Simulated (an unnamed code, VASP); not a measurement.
**Ti3C2 in VASP and in the unnamed code**

```
Ti C
1.0
     3.04209    0.00000    0.00000
    -1.52104    2.63453    0.00000
     0.89908    0.00000   14.98465
Ti C
6 4
Direct
  0.38743 0.66657 0.84336
  0.72086 0.33343 0.34336
  0.61257 0.33343 0.15664
  0.27914 0.66657 0.65664
  0.00000 0.00000 0.00000
  0.00000 0.00000 0.50000
  0.69552 0.33361 0.91420
  0.36191 0.66639 0.41420
  0.63809 0.33361 0.58580
  0.30448 0.66639 0.08580
```

Change from the starting cell: shear of c along a, cell held, atoms relaxed: +6.0 %.

Alike in both runs: functional PBEsol; k mesh 12 × 12 × 4; occupations gaussian, width 0.1 eV; no spin polarisation.

The unnamed code relaxed the structure, and its values are those at the end. VASP's run is a single point on that final structure, the one shown.

```csv
,VASP,unnamed code
version,VASP 6.6.1,unnamed code
potentials or method,"VASP PAW PBE potentials, release 64 (Ti_sv, C), cutoff 520 eV","scalar-relativistic, plane waves, PAW"
valence electrons in the cell,88,88
```

|  | VASP | unnamed code | unnamed code less VASP |
| --- | --- | --- | --- |
| gap on the k mesh at the Fermi level (eV) | none | none | - |
| pressure (GPa) | -0.2 | -0.4 | -0.14 |
| rms of the force components (eV/Å) | 0.010 | 0.002 | -0.0078 |

VASP's potentials were made for PBE, not for PBEsol. A gap of «none» marks a metal or a gap that the smearing closes. The unnamed code's warnings: stress scf threshold loose.

Cost of the runs:

- unnamed code: 154 s of wall time on 2 threads of an AMD EPYC 7R43 (Zen 3), started by `dft run input.yaml --threads 2 --pin off --max-ram 5120MiB --backend cpu --events-out ev --progress --plain --runs-dir out`.

Each run was timed once on a shared host, so it is rough. The unnamed code's time covers its whole relaxation, of 5 steps. The unnamed code was a development build. These times show the scale of the cost.
